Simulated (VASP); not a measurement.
Here is a VASP 6.6.1 calculation.

Contents of INCAR:

```
SYSTEM = AcS
ALGO = Fast
EDIFF = 1E-6
ENCUT = 520
GGA = PE
ISIF = 2
ISMEAR = 0
ISYM = 0
LASPH = .TRUE.
LCHARG = .FALSE.
LREAL = .FALSE.
LWAVE = .FALSE.
NBANDS = 16
NELM = 100
PREC = Accurate
SIGMA = 0.1
```

KPOINTS

```
k-points
0
G
  8 8 11
  0 0 0
```

File POSCAR:

```
AcS
1.0
    4.3067911036      0.0000000000      0.0000000000
    0.0000000000      4.3067911036      0.0000000000
    2.1533955518      2.1533955518      3.0453611945
Ac S
1 1
Direct
    0.5000000000      0.5000000000      0.0000000000
    0.0000000000      0.0000000000      0.0000000000
```

Potentials or basis: VASP PAW PBE potentials, release 64 (Ac, S).

Launch:

```bash
$ cat potpaw_PBE.64/Ac/POTCAR potpaw_PBE.64/S/POTCAR > POTCAR
$ mpirun -np 1 vasp_std > vasp.out
```

Task: Estimate the pressure.

Result: -0.1 GPa.

Task: Predict the band gap on the k mesh.

Result: Zero (an odd number of electrons rules out a gap without spin polarisation).

Caveat: spin-orbit coupling is left out, which moves the levels of the heavy elements; an odd number of electrons without spin polarisation forces a metal; a magnetic or distorted state may lie lower.

Cost: the PBE single point behind this (2 atoms in its input) took 6.9 min of wall time on one MPI rank of Intel Xeon Platinum 8488C (Sapphire Rapids). The host was shared with other jobs.
